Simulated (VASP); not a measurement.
# HfB2 (P6/mmm) in VASP: electric field gradients with PBE

Aim: the electric field gradients of HfB2 with PBE.

All numbers are computed with VASP 6.6.1; they aren't measurements. Logs are shortened: lines on timing, memory, paths and dates and some standing lists are left out, and cuts for length are marked.

## 1. The cell of the first run

Symmetry: P6/mmm, No. 191, hexagonal system. Conventional cell: a = 3.145 Å, b = 3.145 Å, c = 3.487 Å, α = 90.00°, β = 90.00°, γ = 120.00°. Within 3.3 Å of Hf (site symmetry 6/mmm) lie 12 B at 2.52 Å and 6 Hf at 3.15 Å. Within 2.4 Å of B (site symmetry -6m2) lie 3 B at 1.82 Å.

## 2. Electric field gradients, PBE

INCAR

```
ALGO     = Normal         # electronic algorithm
EDIFF    = 1E-8           # SCF threshold, eV
ENCUT    = 520            # plane-wave cutoff, eV
GGA      = PE             # functional
ISIF     = 2              # what is computed and relaxed
ISMEAR   = 0              # smearing method
LASPH    = True           # aspherical terms in the spheres
LCHARG   = False          # write CHGCAR
LEFG     = True         
LREAL    = False          # projectors in reciprocal space
LWAVE    = False          # write WAVECAR
NBANDS   = 15             # bands
NELM     = 100            # most SCF steps
PREC     = Accurate       # precision mode
SIGMA    = 0.05           # smearing width, eV
```

KPOINTS

```
k-points
0
Gamma
  14 14 12
```

POSCAR

```
HfB2
1.0
    3.1453127744      0.0000000000      0.0000000000
   -1.5726563872      2.7239207655      0.0000000000
    0.0000000000      0.0000000000      3.4867733264
Hf B
1 2
Direct
    0.0000000000      0.0000000000      0.0000000000
    0.3333333333      0.6666666667      0.5000000000
    0.6666666667      0.3333333333      0.5000000000
```

Potentials or basis: VASP PAW PBE potentials, release 64 (Hf_pv, B).

The run is started by

```bash
cat potpaw_PBE.64/Hf_pv/POTCAR potpaw_PBE.64/B/POTCAR > POTCAR
mpirun -np 1 vasp_std > vasp.out
```

OUTCAR:

```text
EDIFF = 1E-8
   ENCUT = 520
   GGA = PE
   ISIF = 2
   ISMEAR = 0
   LASPH = True
   LREAL = False
   NELM = 100
   PREC = Accurate

 ion  position               nearest neighbor table
   1  0.000  0.000  0.000-   2 2.52   3 2.52   2 2.52   3 2.52   3 2.52   3 2.52   2 2.52   2 2.52
                             3 2.52   3 2.52   2 2.52   2 2.52
   2  0.333  0.667  0.500-   3 1.82   3 1.82   3 1.82   1 2.52   1 2.52   1 2.52   1 2.52   1 2.52
                             1 2.52
   3  0.667  0.333  0.500-   2 1.82   2 1.82   2 1.82   1 2.52   1 2.52   1 2.52   1 2.52   1 2.52
                             1 2.52

  LATTYP: Found a hexagonal cell.
 ALAT       =     3.1453127744
 C/A-ratio  =     1.1085617160

  Lattice vectors:

 A1 = (   3.1453127744,   0.0000000000,   0.0000000000)
 A2 = (  -1.5726563872,   2.7239207655,   0.0000000000)
 A3 = (   0.0000000000,   0.0000000000,   3.4867733264)

Analysis of symmetry for initial positions (statically):
=====================================================================
 Subroutine PRICEL returns:
 Original cell was already a primitive cell.

 Routine SETGRP: Setting up the symmetry group for a
 hexagonal supercell.

 Subroutine GETGRP returns: Found 24 space group operations
 (whereof 24 operations were pure point group operations)
 out of a pool of 24 trial point group operations.

The static configuration has the point symmetry D_6h.

Analysis of symmetry for dynamics (positions and initial velocities):
=====================================================================
 Subroutine PRICEL returns:
 Original cell was already a primitive cell.

 Routine SETGRP: Setting up the symmetry group for a
 hexagonal supercell.

 Subroutine GETGRP returns: Found 24 space group operations
 (whereof 24 operations were pure point group operations)
 out of a pool of 24 trial point group operations.

The dynamic configuration has the point symmetry D_6h.

 Subroutine INISYM returns: Found 24 space group operations
 (whereof 24 operations are pure point group operations),
 and found     1 'primitive' translations

[... 153 lines left out ...]
  band No.  band energies     occupation
      1     -23.0245      2.00000
      2     -22.5309      2.00000
      3     -22.5309      2.00000
      4      -6.0958      2.00000
      5       4.6377      2.00000
      6       4.7436      2.00000
      7       4.7436      2.00000
      8       4.8434      2.00000
      9      11.6279      0.00000
     10      11.6279      0.00000
     11      12.2592      0.00000
     12      12.2592      0.00000
     13      12.5866      0.00000
     14      12.5974      0.00000
[... 401 lines left out ...]
      2     -22.9933      2.00000
      3     -22.8789      2.00000
      4      -0.8644      2.00000
      5      -0.8279      2.00000
      6       0.3270      2.00000
      7       4.6411      2.00000
      8       5.5127      2.00000
      9       8.7689      0.00000
     10       9.7122      0.00000
     11      11.3254      0.00000
     12      16.3037      0.00000
     13      17.3605      0.00000
     14      17.9815      0.00000
     15      19.4152      0.00000

 [... further k-points ...]

------------------------ aborting loop because EDIFF is reached ----------------------------------------

  FORCE on cell =-STRESS in cart. coord.  units (eV):
  Direction    XX          YY          ZZ          XY          YZ          ZX
  --------------------------------------------------------------------------------------
  -------------------------------------------------------------------------------------
  Total       -0.0866669     -0.0866669     -0.0348660      0.0000000      0.0000000     -0.0000000
  in kB       -4.6481703     -4.6481703     -1.8699544      0.0000000      0.0000000     -0.0000000
  external PRESSURE =      -3.7220983 kB  Pullay stress =       0.0000000 kB

 VOLUME and BASIS-vectors are now :
 -----------------------------------------------------------------------------
  energy-cutoff  :      520.00
  volume of cell :       29.87
      direct lattice vectors                 reciprocal lattice vectors
     3.145312774  0.000000000  0.000000000     0.317933405  0.183558937  0.000000000
    -1.572656387  2.723920765  0.000000000     0.000000000  0.367117874  0.000000000
     0.000000000  0.000000000  3.486773326     0.000000000  0.000000000  0.286798110

 POSITION                                       TOTAL-FORCE (eV/Angst)
 -----------------------------------------------------------------------------------
      0.00000      0.00000      0.00000        -0.000000      0.000000      0.000000
     -0.00000      1.81595      1.74339         0.000000     -0.000000     -0.000000
      1.57266      0.90797      1.74339        -0.000000      0.000000      0.000000
 -----------------------------------------------------------------------------------
    total drift:                               -0.000000      0.000000      0.000000

  FREE ENERGIE OF THE ION-ELECTRON SYSTEM (eV)
  ---------------------------------------------------
  free  energy   TOTEN  =       -26.4003516711 eV

  energy  without entropy=      -26.3999413604  energy(sigma->0) =      -26.40014652

 Electric field gradients (V/A^2)
---------------------------------------------------------------------
 ion       V_xx      V_yy      V_zz      V_xy      V_xz      V_yz
---------------------------------------------------------------------
   1     -38.661   -38.661    77.322     0.000    -0.000     0.000
   2      -0.779    -0.779     1.557    -0.000     0.000    -0.000
   3      -0.779    -0.779     1.557    -0.000     0.000     0.000
---------------------------------------------------------------------

 Electric field gradients after diagonalization (V/A^2)
 (convention: |V_zz| > |V_xx| > |V_yy|)
----------------------------------------------------------------------
 ion       V_xx      V_yy      V_zz     asymmetry (V_yy - V_xx)/ V_zz
----------------------------------------------------------------------
   1     -38.661   -38.661    77.322       0.000
   2      -0.779    -0.779     1.557       0.000
   3      -0.779    -0.779     1.557       0.000
----------------------------------------------------------------------

           NMR quadrupolar parameters

 Cq : quadrupolar parameter    Cq=e*Q*V_zz/h
 eta: asymmetry parameters     (V_yy - V_xx)/ V_zz
 Q  : nuclear electric quadrupole moment in mb (millibarn)
----------------------------------------------------------------------
 ion       Cq(MHz)       eta       Q (mb)
----------------------------------------------------------------------
   1       0.187       0.000       1.000
   2       0.004       0.000       1.000
   3       0.004       0.000       1.000
----------------------------------------------------------------------
```

Run time: 72 s. Hardware: 1 thread of Intel Xeon 8481C, shared host; peak memory 0.2 GiB.

What came out:

```
Free energy                             : -26.4004 eV
Pressure                                : -0.4 GPa
Band gap on the k mesh                  : zero (bands 8 and 9 overlap by 1.00 eV)
Largest electric field gradient by atom : Hf +77.3; B +1.6 V/Å²
```

Levels at points of the mesh, in eV from the Fermi level:
```
           k point  band 5  band 6  band 7  band 8  band 9  band 10  band 11  band 12
(0.00, 0.00, 0.00)   -3.01   -2.90   -2.90   -2.80    3.98     3.98     4.61     4.61
(0.50, 0.00, 0.00)   -9.07   -4.13   -3.45   -2.87    2.08     2.69     5.52     5.67
(0.00, 0.00, 0.50)   -8.36   -1.21   -1.21    0.30    0.30     0.98     0.98     2.19
(0.50, 0.00, 0.50)   -7.52   -4.97   -4.70   -2.70    3.95     4.10     6.20     7.12
```

Electric field gradients, principal values (V/Å²):
| atom | least | middle | greatest (by size) |
| --- | --- | --- | --- |
| 1 Hf | -38.661 | -38.661 | 77.322 |
| 2 B | -0.779 | -0.779 | 1.557 |
| 3 B | -0.779 | -0.779 | 1.557 |

Caveat: without QUAD_EFG the Cq values of the log hold for a quadrupole moment of 1 mb, not for the nuclei; spin-orbit coupling is left out, which moves the levels of the heavy elements.
